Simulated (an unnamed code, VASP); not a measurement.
## Two plane-wave programs on Si8N

```
Si N
1.0
     7.70216    0.00000    0.00000
     0.00000    6.36468    0.00000
     0.00000    0.00000   22.25254
Si N
16 2
Direct
  0.00000 0.93707 0.17975
  0.50000 0.93707 0.17975
  0.00000 0.56293 0.17975
  0.50000 0.56293 0.17975
  0.25000 0.43707 0.22971
  0.75000 0.43707 0.22971
  0.25000 0.06293 0.22971
  0.75000 0.06293 0.22971
  0.25000 0.93330 0.33026
  0.75000 0.93330 0.33026
  0.25000 0.56670 0.33026
  0.75000 0.56670 0.33026
  0.00000 0.42599 0.37086
  0.50000 0.42599 0.37086
  0.00000 0.07401 0.37086
  0.50000 0.07401 0.37086
  0.00000 0.28105 0.43557
  0.00000 0.57093 0.43557
```

Alike in both runs: task single point; functional PBE; k mesh 4 × 4 × 1; occupations gaussian, width 0.05 eV; no spin polarisation.

|  | VASP | unnamed code |
| --- | --- | --- |
| version | VASP 6.6.1 | unnamed code |
| potentials or method | VASP PAW PBE potentials, release 64 (Si, N) | scalar-relativistic, plane waves, PAW |
| plane-wave cutoff (eV) | 520 | 420 |
| valence electrons in the cell | 74 | 74 |

VASP gave:

| Property | Result |
| --- | --- |
| gap on the k mesh at the Fermi level (eV) | none |
| rms of the force components (eV/Å) | 0.713 |

Question: What did the unnamed code give for the same quantities?

Answer: gap on the k mesh at the Fermi level (eV): none; rms of the force components (eV/Å): 0.712.

Atom by atom the forces differ by 0.012 eV/Å (rms over components). A gap of «none» marks a metal or a gap that the smearing closes.

Cost of the runs:

|  | VASP | unnamed code |
| --- | --- | --- |
| wall time | not given | 50 s |
| run on | 1 core | 1 thread |
| processor | virtual AMD Turin | Arm Neoverse V2 |
| launch command | `mpirun -np 1 vasp_std > vasp.out` | `dft run input.yaml --threads 1 --pin off --max-ram 3072MiB --backend cpu --events-out ev --progress --plain --runs-dir out` |

Each time is that of a single run on a host shared with other jobs, which can slow it. A time includes anything else that the run computed. The unnamed code was a development build. These times show the scale of the cost.
